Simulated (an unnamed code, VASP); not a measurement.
KBr3: VASP beside the unnamed code

Contents of INCAR:

```
SYSTEM = KBr3
PREC = Accurate
ENCUT = 600
EDIFF = 1E-7
ISMEAR = 0
SIGMA = 0.02
LREAL = .False.
LASPH = .True.
NELM = 100
ALGO = Normal
ISIF = 3
LWAVE = .False.
LCHARG = .False.
GGA = PE
IBRION = 2
NSW = 100
EDIFFG = -0.01
```

The input KPOINTS:

```
Automatic mesh
0
Gamma
  4 4 4
  0 0 0
```

Contents of POSCAR:

```
KBr3
1.0
    7.7121975719      0.0000000000      0.0000000000
    0.0000000000      7.7121975719      0.0000000000
    0.0000000000      0.0000000000     11.1090442064
K Br
1 3
Direct
    0.0000000000      0.0000000000      0.5000000000
    0.0000000000      0.0000000000      0.0000000000
    0.0000000000      0.0000000000      0.2299059811
    0.0000000000      0.0000000000      0.7700940189
```

Input for the unnamed code:

```yaml
crystal:
  lattice:
    - [7.7121975719, 0.0, 0.0]
    - [0.0, 7.7121975719, 0.0]
    - [0.0, 0.0, 11.1090442064]
  atoms:
    - { symbol: K, position: [0.0, 0.0, 0.5] }
    - { symbol: Br, position: [0.0, 0.0, 0.0] }
    - { symbol: Br, position: [0.0, 0.0, 0.2299059811] }
    - { symbol: Br, position: [0.0, 0.0, 0.7700940189] }
basis:
  ecutwfc: 420
kpoints:
  mp_grid: { grid: [4, 4, 4] }
hamiltonian:
  xc: pbe
scf:
  occupations: { method: gaussian, width: 0.02 }
output:
  forces: true
  stress: true
  eigenvalues: true
  write_density: true
  write_potential: true
  elf: true
  volumetric_format: npy
relax:
  adjacent_minimum: "off"
  f_tol: 0.01
  max_steps: 80
  cell: { stress_tol: 0.05 }
```

Alike in both runs: task relaxation of cell and atoms; functional PBE; k mesh 4 × 4 × 4; occupations gaussian, width 0.02 eV; no spin polarisation.

|  | VASP | unnamed code |
| --- | --- | --- |
| version | VASP 6.6.1 | unnamed code |
| potentials or method | VASP PAW PBE potentials, release 64 (K_sv, Br) | scalar-relativistic, plane waves, PAW |
| plane-wave cutoff (eV) | 600 | 420 |
| valence electrons in the cell | 30 | 30 |

|  | VASP | unnamed code | unnamed code less VASP |
| --- | --- | --- | --- |
| gap on the k mesh at the Fermi level, each at its own relaxed structure (eV) | 2.00 | 1.97 | -0.026 |
| relaxed volume (Å³/atom) | 295.77 | 165.19 | -130.580 |
| relaxed length of the cell vector where the two differ most in proportion (Å) | 10.293 | 7.712 | -2.5803 |

One of these differences is far larger than is usual between the two programs; its cause wasn't traced. The unnamed code's warnings: xc potential rough in thin density.

Noted on VASP's run: the volume moved by over 15 %.

Time and hardware:

- unnamed code: 49 s of wall time on 1 thread of an AMD EPYC 7R43 (Zen 3), started by `dft run input.yaml --threads 1 --pin off --max-ram 2048MiB --backend cpu --events-out ev --progress --plain --runs-dir out`.

Each time is that of a single run on a host shared with other jobs, which can slow it. The unnamed code's time covers its whole relaxation, of 2 steps. The unnamed code was a development build. These times show the scale of the cost.
